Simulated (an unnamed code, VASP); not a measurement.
Two plane-wave programs on TiB5

The input INCAR:

```
SYSTEM = TiB5
PREC = Accurate ; ENCUT = 600
EDIFF = 1E-7 ; ISMEAR = 0
SIGMA = 0.1 ; LREAL = .False.
LASPH = .True. ; NELM = 80
ALGO = Normal ; ISIF = 3
LWAVE = .False. ; LCHARG = .False.
GGA = PE ; IBRION = 2
NSW = 90 ; EDIFFG = -0.04
```

File KPOINTS:

```
Automatic mesh
0
Gamma
  6 6 6
  0 0 0
```

The input POSCAR:

```
TiB5
1.0
    4.3774152900      0.0000000000      0.0000000000
   -2.1887076400      3.7909528400      0.0000000000
    0.0000000000      0.0000000000      3.5217725400
Ti B
1 5
Direct
    0.0000000000      0.0000000000      0.0000000000
    0.3333333300      0.6666666700      0.0000000000
    0.6666666700      0.3333333300      0.0000000000
    0.5000000000      0.0000000000      0.5000000000
    0.5000000000      0.5000000000      0.5000000000
    0.0000000000      0.5000000000      0.5000000000
```

Input for the unnamed code:

```yaml
crystal:
  lattice:
    - [4.37741529, 0.0, 0.0]
    - [-2.18870764, 3.79095284, 0.0]
    - [0.0, 0.0, 3.52177254]
  atoms:
    - { symbol: Ti, position: [0.0, 0.0, 0.0] }
    - { symbol: B, position: [0.33333333, 0.66666667, 0.0] }
    - { symbol: B, position: [0.66666667, 0.33333333, 0.0] }
    - { symbol: B, position: [0.5, 0.0, 0.5] }
    - { symbol: B, position: [0.5, 0.5, 0.5] }
    - { symbol: B, position: [0.0, 0.5, 0.5] }
basis:
  ecutwfc: 420
kpoints:
  mp_grid: { grid: [6, 6, 6] }
hamiltonian:
  xc: pbe
scf:
  occupations: { method: gaussian, width: 0.1 }
  lower_state_search: "off"
output:
  forces: true
  stress: true
  eigenvalues: true
relax:
  adjacent_minimum: "off"
  f_tol: 0.04
  max_steps: 70
  cell: { stress_tol: 0.4 }
```

Change from the starting cell: species swapped into the YCo5 type (P6/mmm, No. 191).

Alike in both runs: task relaxation of cell and atoms; functional PBE; k mesh 6 × 6 × 6; occupations gaussian, width 0.1 eV; no spin polarisation.

```csv
,VASP,unnamed code
version,VASP 6.6.1,unnamed code
potentials or method,"VASP PAW PBE potentials, release 64 (Ti_sv, B), cutoff 600 eV","scalar-relativistic, plane waves, PAW"
valence electrons in the cell,27,27
```

VASP gave:

* gap on the k mesh at the Fermi level, each at its own relaxed structure (eV): none
* relaxed volume (Å³/atom): 7.22
* relaxed cell length with the largest relative difference (Å): 2.888

Estimate the unnamed code's values.

gap on the k mesh at the Fermi level, each at its own relaxed structure (eV): none; relaxed volume (Å³/atom): 7.23; relaxed cell length with the largest relative difference (Å): 2.887.

A gap of «none» marks a metal or a gap that the smearing closes.

Noted on VASP's run: the volume moved by over 15 %.

How long it took:

|  | unnamed code | VASP |
| --- | --- | --- |
| wall time | 19 s | not given |
| run on | 1 thread | 1 core |
| processor | Intel Xeon Platinum 8259CL (Skylake/Cascade Lake) | Intel Xeon 6975P-C |
| launch command | `dft run input.yaml --threads 1 --pin off --max-ram 2560MiB --backend cpu --events-out ev --progress --plain --runs-dir out` | `mpirun -np 1 vasp_std > vasp.out` |

Each time is that of a single run on a host shared with other jobs, which can slow it. The unnamed code's time covers its whole relaxation, of 8 steps. The unnamed code was a development build.
